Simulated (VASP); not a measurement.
# Pb in VASP: a series of runs

The runs below take Pb through single point, with PBEsol.

All numbers are computed with VASP 6.6.1; they aren't measurements. Logs are shortened: lines on timing, memory, paths and dates and some standing lists are left out, and cuts for length are marked.

## 1. The cell of the first run

The typed cell holds 2 atoms: a = 3.480 Å, b = 3.465 Å, c = 5.590 Å, α = 89.79°, β = 89.43°, γ = 119.57°.

## 2. Single point, PBEsol (equal xy, yz and zx shear strains of +1 %)

File INCAR:

```
ALGO = Normal ; EDIFF = 1E-6
ENCUT = 520 ; GGA = PS
ISIF = 2 ; ISMEAR = -1
LASPH = T ; LCHARG = T
LELF = T ; LREAL = F
LVHAR = T ; LWAVE = F
NBANDS = 21 ; NELM = 100
PREC = Accurate ; SIGMA = 0.05
```

File KPOINTS:

```
k-points
0
Gamma
  12 12 7
```

File POSCAR:

```
Pb
1.0
    3.4800006906      0.0174000034      0.0174000034
   -1.7249315003      3.0050690015      0.0063688433
    0.0279500000      0.0279500000      5.5900000000
Pb
2
Direct
    0.3333333333      0.6666666667      0.2500000000
    0.6666666667      0.3333333333      0.7500000000
```

Potentials or basis: VASP PAW PBE potentials, release 64 (Pb_d).

Command:

```sh
> cat potpaw_PBE.64/Pb_d/POTCAR > POTCAR
> mpirun -np 1 vasp_std > vasp.out
```

OUTCAR:

```text
EDIFF = 1E-6
   ENCUT = 520
   GGA = PS
   ISIF = 2
   ISMEAR = -1
   LASPH = T
   LREAL = F
   NELM = 100
   PREC = Accurate

 ion  position               nearest neighbor table
   1  0.333  0.667  0.250-   2 3.43   2 3.43   2 3.43   2 3.44   2 3.46   2 3.47
   2  0.667  0.333  0.750-   1 3.43   1 3.43   1 3.43   1 3.44   1 3.46   1 3.47

  LATTYP: Found a triclinic cell.
 ALAT       =     3.4951611846
 B/A-ratio  =     0.9913558883
 C/A-ratio  =     1.5993939773
 COS(alpha) =     0.0036852528
 COS(beta)  =     0.0136346634
 COS(gamma) =     0.5000188430

  Lattice vectors:

 A1 = (   1.7550691903,   3.0224690049,   0.0237688467)
 A2 = (  -1.7249315003,   3.0050690015,   0.0063688433)
 A3 = (   0.0279500000,   0.0279500000,   5.5900000000)

Analysis of symmetry for initial positions (statically):
=====================================================================
 Subroutine PRICEL returns:
 Original cell was already a primitive cell.

 Routine SETGRP: Setting up the symmetry group for a
 triclinic supercell.

 Subroutine GETGRP returns: Found  2 space group operations
 (whereof  2 operations were pure point group operations)
 out of a pool of  2 trial point group operations.

The static configuration has the point symmetry S_2 .

Analysis of symmetry for dynamics (positions and initial velocities):
=====================================================================
 Subroutine PRICEL returns:
 Original cell was already a primitive cell.

 Routine SETGRP: Setting up the symmetry group for a
 triclinic supercell.

 Subroutine GETGRP returns: Found  2 space group operations
 (whereof  2 operations were pure point group operations)
 out of a pool of  2 trial point group operations.

The dynamic configuration has the point symmetry S_2 .

 Subroutine INISYM returns: Found  2 space group operations
 (whereof  2 operations are pure point group operations),
 and found     1 'primitive' translations

----------------------------------------------------------------------------------------

                                     Primitive cell

  volume of cell :      58.6231

  direct lattice vectors                    reciprocal lattice vectors
     3.480000691  0.017400003  0.017400003     0.286545122  0.164483767 -0.002255144
    -1.724931500  3.005069001  0.006368843    -0.001650880  0.331826942 -0.001650880
     0.027950000  0.027950000  5.590000000    -0.000890049 -0.000890049  0.178899777

  length of vectors
     3.480087690  3.464948621  5.590139748     0.330405966  0.331835156  0.178904205

  position of ions in fractional coordinates (direct lattice)
     0.333333333  0.666666667  0.250000000
     0.666666667  0.333333333  0.750000000

  ion indices of the primitive-cell ions
   primitive index   ion index
                 1           1
                 2           2

----------------------------------------------------------------------------------------

 KPOINTS: k-points

Automatic generation of k-mesh.
 Grid dimensions read from file:
 generate k-points for:   12   12    7

 Generating k-lattice:

  Cartesian coordinates                     Fractional coordinates (reciprocal lattice)
     0.023878760  0.013706981 -0.000187929     0.083333333 -0.000000000  0.000000000
    -0.000137573  0.027652245 -0.000137573     0.000000000  0.083333333  0.000000000
    -0.000127150 -0.000127150  0.025557111     0.000000000  0.000000000  0.142857143

  Length of vectors
     0.027533830  0.027652930  0.025557744

  Shift w.r.t. Gamma in fractional coordinates (k-lattice)
     0.000000000  0.000000000  0.000000000

 Subroutine IBZKPT returns following result:
 ===========================================

 Found    506 irreducible k-points:

 Following reciprocal coordinates:
            Coordinates               Weight
  0.000000  0.000000  0.000000      1.000000
  0.083333 -0.000000 -0.000000      2.000000
  0.166667 -0.000000  0.000000      2.000000
  0.250000 -0.000000  0.000000      2.000000
  0.333333 -0.000000  0.000000      2.000000
  0.416667  0.000000  0.000000      2.000000
[... 16 lines left out ...]
  0.250000  0.166667  0.000000      2.000000
  0.333333  0.166667 -0.000000      2.000000
 [... further k-points ...]
   k-points           NKPTS =    506   k-points in BZ     NKDIM =    506   number of bands    NBANDS=     21
   number of dos      NEDOS =    301   number of ions     NIONS =      2
   total plane-waves  NPLWV =  32928
   dimension x,y,z NGX =    28 NGY =   28 NGZ =   42
   dimension x,y,z NGXF=    56 NGYF=   56 NGZF=   84
   ions per type =               2
   NGX,Y,Z   is equivalent  to a cutoff of  13.38, 13.43, 12.49 a.u.
   NGXF,Y,Z  is equivalent  to a cutoff of  26.75, 26.87, 24.98 a.u.
 SYSTEM =  unknown system
   PREC   = accura    normal or accurate (medium, high low for compatibility)
   ISTART =      0    job   : 0-new  1-cont  2-samecut
   ICHARG =      2    charge: 1-file 2-atom 10-const
   ISPIN  =      1    spin polarized calculation?
   LNONCOLLINEAR =      F non collinear calculations
   LSORBIT =      F    spin-orbit coupling
   LASPH  =      T    aspherical Exc in radial PAW
   ENCUT  =  520.0 eV  38.22 Ry    6.18 a.u.   6.47  6.44 10.39*2*pi/ulx,y,z
   NELM   =    100;   NELMIN=  2; NELMDL= -5     # of ELM steps
   EDIFF  = 0.1E-05   stopping-criterion for ELM
   LREAL  =      F    real-space projection
   EDIFFG = 0.1E-04   stopping-criterion for IOM
   NSW    =      0    number of steps for IOM
   IBRION =     -1    ionic relax: 0-MD 1-quasi-New 2-CG
   NFREE  =      0    steps in history (QN), initial steepest desc. (CG)
   ISIF   =      2    stress and relaxation
   ISYM   =      2    0-nonsym 1-usesym 2-fastsym
   POTIM  = 0.5000    time-step for ionic-motion
   TEBEG  =    0.0;   TEEND  =   0.0 temperature during run
   PSTRESS=    0.0 pullay stress
   NELECT =      28.0000    total number of electrons
   NUPDOWN=      -1.0000    fix difference up-down
   EMIN   =  10.00;   EMAX   =-10.00  energy-range for DOS
   EFERMI =   0.00;   METHOD = LEGACY
   ISMEAR =    -1;   SIGMA  =   0.05  broadening in eV -4-tet -1-fermi 0-gaus
   EFERMI_NEDOS =   21; number of points for ismear=-14 and -15
   IALGO  =     38    algorithm
   IMIX   =      4    mixing-type and parameters
     AMIX     =   0.40;   BMIX     =  1.00
     AMIX_MAG =   1.60;   BMIX_MAG =  1.00
  volume/ion in A,a.u.               =      29.31       197.80
  Fermi-wavevector in a.u.,A,eV,Ry     =   1.279690  2.418263 22.280974  1.637605
  Thomas-Fermi vector in A             =   2.412161
   LORBIT       =      0    0 simple, 1 ext, 2 COOP (PROOUT), +10 PAW based schemes
   GGA     = PS    functional components
   LHFCALC =     F    Hartree Fock is set to
   AEXX    =    0.0000 exact exchange contribution
   IVDW    =     0    specifies the selected vdW correction
   LEPSILON=     F    determine dielectric tensor
   LRPA    =     F    only Hartree local field effects (RPA)
 non-spin polarized calculation
  energy-cutoff  :      520.00
  volume of cell :       58.62
 maximum number of plane-waves:      1599
 NGX is ok and might be reduce to    28

 number of electron      28.0000005 magnetization

 Free energy of the ion-electron system (eV)
  ---------------------------------------------------
  ext. energy  EPLUGINS =         0.00000000
  ---------------------------------------------------
  free energy    TOTEN  =        -7.95906476 eV

  energy without entropy =       -7.94790813  energy(sigma->0) =       -7.95348645

 E-fermi :   7.4540     XC(G=0): -10.5070

 val. band max:        7.4502092642   @ k =  -0.1667   0.5000   0.2857
 cond. band min:       7.4547857616   @ k =   0.2500   0.3333  -0.0000
 fundamental gap:      0.0045764974
 Fermi energy:         7.4539969328

 k-point     1 :       0.0000    0.0000    0.0000
  band No.  band energies     occupation
      1      -9.5775      2.00000
      2      -9.5289      2.00000
      3      -9.5145      2.00000
      4      -9.4982      2.00000
      5      -9.4887      2.00000
      6      -9.4739      2.00000
[... 13 lines left out ...]
     20      16.5118      0.00000
     21      18.9672      0.00000

 k-point     2 :       0.0833   -0.0000   -0.0000
  band No.  band energies     occupation
      1      -9.5745      2.00000
      2      -9.5378      2.00000
      3      -9.4973      2.00000
      4      -9.4832      2.00000
      5      -9.4815      2.00000
      6      -9.4587      2.00000
[... 13 lines left out ...]
     20      17.1625      0.00000
     21      18.3973      0.00000

 k-point     3 :       0.1667   -0.0000    0.0000
  band No.  band energies     occupation
      1      -9.5947      2.00000
      2      -9.5220      2.00000
      3      -9.4907      2.00000
      4      -9.4787      2.00000
      5      -9.4691      2.00000
      6      -9.4398      2.00000
[... 13 lines left out ...]
     20      17.6035      0.00000
     21      18.2562      0.00000

 k-point     4 :       0.2500   -0.0000    0.0000
  band No.  band energies     occupation
      1      -9.6309      2.00000
      2      -9.5161      2.00000
      3      -9.5131      2.00000
      4      -9.4919      2.00000
      5      -9.4672      2.00000
      6      -9.3772      2.00000
[... 13 lines left out ...]
     20      16.9277      0.00000
     21      18.3524      0.00000

 k-point     5 :       0.3333   -0.0000    0.0000
  band No.  band energies     occupation
      1      -9.6659      2.00000
      2      -9.5543      2.00000
      3      -9.5263      2.00000
      4      -9.5127      2.00000
      5      -9.4303      2.00000
      6      -9.3654      2.00000
[... 13 lines left out ...]
     20      16.3552      0.00000
     21      18.1422      0.00000
[... 382 lines left out ...]
     20      16.6054      0.00000
     21      18.1255      0.00000

 k-point    22 :       0.1667    0.1667   -0.0000
  band No.  band energies     occupation
      1      -9.5660      2.00000
      2      -9.5621      2.00000
      3      -9.5381      2.00000
      4      -9.4974      2.00000
      5      -9.4357      2.00000
      6      -9.4098      2.00000
[... 13 lines left out ...]
     20      17.0984      0.00000
     21      17.8873      0.00000

 k-point    23 :       0.2500    0.1667    0.0000
  band No.  band energies     occupation
      1      -9.5943      2.00000
      2      -9.5791      2.00000
      3      -9.5223      2.00000
      4      -9.5032      2.00000
      5      -9.4236      2.00000
      6      -9.3741      2.00000
[... 13 lines left out ...]
     20      17.0412      0.00000
     21      19.4513      0.00000

 k-point    24 :       0.3333    0.1667   -0.0000
  band No.  band energies     occupation
      1      -9.6156      2.00000
      2      -9.6091      2.00000
      3      -9.5035      2.00000
      4      -9.4927      2.00000
      5      -9.4089      2.00000
      6      -9.3970      2.00000
[... 13 lines left out ...]
     20      16.7802      0.00000
     21      20.7466      0.00000

 [... further k-points ...]
[... 5 lines left out ...]
  --------------------------------------------------------------------------------------
  -------------------------------------------------------------------------------------
  Total        0.2754130      0.2802074      0.3647194     -0.0335562     -0.0528785     -0.0529170
  in kB        7.5270777      7.6581093      9.9678349     -0.9170958     -1.4451783     -1.4462302
  external PRESSURE =       8.3843406 kB  Pullay stress =       0.0000000 kB

 VOLUME and BASIS-vectors are now :
 -----------------------------------------------------------------------------
  energy-cutoff  :      520.00
  volume of cell :       58.62
      direct lattice vectors                 reciprocal lattice vectors
     3.480000691  0.017400003  0.017400003     0.286545122  0.164483767 -0.002255144
    -1.724931500  3.005069001  0.006368843    -0.001650880  0.331826942 -0.001650880
     0.027950000  0.027950000  5.590000000    -0.000890049 -0.000890049  0.178899777

 POSITION                                       TOTAL-FORCE (eV/Angst)
 -----------------------------------------------------------------------------------
      0.01703      2.01617      1.40755        -0.002107     -0.000148      0.001095
      1.76599      1.03425      4.20622         0.002107      0.000148     -0.001095
 -----------------------------------------------------------------------------------
    total drift:                                0.000000     -0.000000     -0.000000

  FREE ENERGIE OF THE ION-ELECTRON SYSTEM (eV)
  ---------------------------------------------------
  free  energy   TOTEN  =        -7.9590647606 eV

  energy  without entropy=       -7.9479081336  energy(sigma->0) =       -7.95348645
```

It took 8.9 min on 1 thread of Intel Xeon 8481C, shared host; peak memory 0.56 GiB.

Results:

* Free energy: -7.9591 eV
* Pressure: 0.8 GPa
* Band gap on the k mesh: zero (bands 14 and 15 overlap by 7.63 eV)

Forces in eV/Å, atoms in the order of the input:
```
Pb  -0.002  0.000  0.001
Pb   0.002  0.000 -0.001
```

Stress tensor (GPa, compression positive):
```
 0.75 -0.09 -0.14
-0.09  0.77 -0.14
-0.14 -0.14  1.00
```

Levels at points of the mesh, in eV from the Fermi level:
| k point | band 11 | band 12 | band 13 | band 14 | band 15 | band 16 | band 17 | band 18 |
| --- | --- | --- | --- | --- | --- | --- | --- | --- |
| (0.00, 0.00, 0.00) | -11.98 | -7.99 | -4.32 | 5.52 | 5.65 | 7.41 | 7.56 | 8.16 |
| (0.50, 0.00, 0.00) | -8.46 | -7.19 | -2.91 | -1.43 | -0.57 | 1.76 | 2.08 | 5.91 |
| (0.00, 0.50, 0.00) | -8.41 | -7.16 | -2.90 | -1.42 | -0.53 | 1.78 | 1.97 | 5.80 |
| (0.50, 0.50, 0.00) | -8.36 | -7.13 | -2.88 | -1.40 | -0.49 | 1.80 | 1.87 | 5.68 |

Caveat: the cell differs from its parent crystal (equal xy, yz and zx shear strains of +1 %); the PAW data sets were made with another functional, which shifts forces and pressure a little; spin-orbit coupling is left out, which moves the levels of the heavy elements.

## 3. Single point, PBEsol (equal xy, yz and zx shear strains of +2 %)

File INCAR:

```
SYSTEM = Pb
ALGO     = Normal         ! electronic algorithm
EDIFF    = 1E-6           ! SCF threshold, eV
ENCUT    = 520            ! plane-wave cutoff, eV
GGA      = PS             ! functional
ISIF     = 2              ! what is computed and relaxed
ISMEAR   = -1             ! smearing method
LASPH    = .True.         ! aspherical terms in the spheres
LCHARG   = .False.        ! write CHGCAR
LREAL    = .False.        ! projectors in reciprocal space
LWAVE    = .False.        ! write WAVECAR
NBANDS   = 21             ! bands
NELM     = 80             ! most SCF steps
PREC     = Accurate       ! precision mode
SIGMA    = 0.05           ! smearing width, eV
```

File KPOINTS:

```
k-points
0
Gamma
  12 12 7
  0 0 0
```

File POSCAR:

```
Pb
1.0
    3.4800006906      0.0348000069      0.0348000069
   -1.7098626553      2.9963689998      0.0127376866
    0.0559000000      0.0559000000      5.5900000000
Pb
2
Direct
    0.3333333333      0.6666666667      0.2500000000
    0.6666666667      0.3333333333      0.7500000000
```

Potentials or basis: VASP PAW PBE potentials, release 64 (Pb_d).

Command:

```sh
> cat potpaw_PBE.64/Pb_d/POTCAR > POTCAR
> mpirun -np 1 vasp_std > vasp.out
```

Wall time 8.6 min (1 thread of Intel Xeon 8481C, shared host); peak memory 0.56 GiB.

It converged, with:

| Quantity | Value |
| --- | --- |
| Free energy | -7.9569 eV |
| Pressure | 0.9 GPa |
| Largest force | 0.006 eV/Å |
| Band gap on the k mesh | zero (bands 14 and 15 overlap by 7.55 eV) |

Forces on the atoms (eV/Å):
```
Pb  -0.004  0.000  0.004
Pb   0.004  0.000 -0.004
```

Stress tensor (GPa, compression positive):
```
 0.73 -0.21 -0.28
-0.21  0.78 -0.28
-0.28 -0.28  1.16
```

Levels at points of the mesh, in eV from the Fermi level:
| k point | band 10 | band 11 | band 12 | band 13 | band 14 | band 15 | band 16 | band 17 | band 18 | band 19 |
| --- | --- | --- | --- | --- | --- | --- | --- | --- | --- | --- |
| (0.00, 0.00, 0.00) | -16.69 | -11.98 | -7.99 | -4.32 | 5.46 | 5.72 | 7.33 | 7.63 | 8.17 | 8.83 |
| (0.50, 0.00, 0.00) | -16.66 | -8.51 | -7.22 | -2.92 | -1.48 | -0.57 | 1.76 | 2.19 | 6.03 | 6.36 |
| (0.00, 0.50, 0.00) | -16.66 | -8.41 | -7.15 | -2.90 | -1.43 | -0.50 | 1.79 | 1.98 | 5.78 | 6.18 |
| (0.50, 0.50, 0.00) | -16.66 | -8.31 | -7.09 | -2.87 | -1.39 | -0.44 | 1.78 | 1.83 | 5.54 | 6.00 |

Caveat: the cell differs from its parent crystal (equal xy, yz and zx shear strains of +2 %); the PAW data sets were made with another functional, which shifts forces and pressure a little; spin-orbit coupling is left out, which moves the levels of the heavy elements.

## 4. Single point, PBEsol (31.07 Å³/atom)

This run uses another cell than the first one, of 31.07 Å³/atom.

File INCAR:

```
SYSTEM = Pb
PREC = Accurate
ENCUT = 500
EDIFF = 1E-6
ISMEAR = -1
SIGMA = 0.05
LREAL = .False.
LASPH = .True.
NELM = 120
ALGO = Normal
ISIF = 2
LWAVE = .False.
LCHARG = .False.
GGA = PS
NBANDS = 21
GGA_COMPAT = .False.
```

File KPOINTS:

```
Automatic mesh
0
Gamma
  12 12 7
  0 0 0
```

File POSCAR:

```
Pb
1.0
    3.5482533262      0.0000000000      0.0000000000
   -1.7741266631      3.0728775195      0.0000000000
    0.0000000000      0.0000000000      5.6996356773
Pb
2
Direct
    0.3333333333      0.6666666667      0.2500000000
    0.6666666667      0.3333333333      0.7500000000
```

Command:

```sh
> cat potpaw_PBE.64/Pb_d/POTCAR > POTCAR
> mpirun -np 1 vasp_std > vasp.out
```

It took 88 s on 1 thread of Intel Xeon 8481C, shared host; peak memory 0.22 GiB.

Results (log left out):

- Free energy: -7.9501 eV
- Pressure: -1.7 GPa
- Band gap on the k mesh: zero (bands 14 and 15 overlap by 7.27 eV)

Stress tensor (GPa, compression positive):
```
-2.00  0.00  0.00
 0.00 -2.00  0.00
 0.00  0.00 -1.17
```

Levels at points of the mesh, in eV from the Fermi level:
```csv
k point,band 10,band 11,band 12,band 13,band 14,band 15,band 16,band 17,band 18,band 19
"(0.00, 0.00, 0.00)",-16.68,-11.56,-7.93,-4.01,5.29,5.29,7.07,7.07,7.67,8.46
"(0.50, 0.00, 0.00)",-16.66,-8.30,-7.11,-2.79,-1.31,-0.44,1.76,1.93,5.49,6.01
```

Caveat: the PAW data sets were made with another functional, which shifts forces and pressure a little; spin-orbit coupling is left out, which moves the levels of the heavy elements.

## 5. Overview

```csv
cell,cutoff (eV),gap on the mesh (eV),pressure (GPa)
"a = 3.480, b = 3.465, c = 5.590 Å, angles 89.8, 89.4, 119.6°, 2 atoms",520,none,0.8
"a = 3.480, b = 3.450, c = 5.591 Å, angles 89.6, 88.8, 119.1°, 2 atoms",520,none,0.9
"a = 3.548, b = 3.548, c = 5.700 Å, angles 90.0, 90.0, 120.0°, 2 atoms",500,none,-1.7
```

Alike in all rows: task single point; level PBEsol; potentials or basis VASP PAW PBE potentials, release 64 (Pb_d); no spin polarisation; k mesh 12 × 12 × 7; smearing fermi-dirac 0.05 eV.

Caveats: the PAW data sets were made with another functional, which shifts forces and pressure a little; spin-orbit coupling is left out, which moves the levels of the heavy elements.

Total energies depend on the potentials used, so only differences within one code and one set of settings carry meaning.

The gap in the log of VASP goes by the Fermi energy; the results here count the filled bands.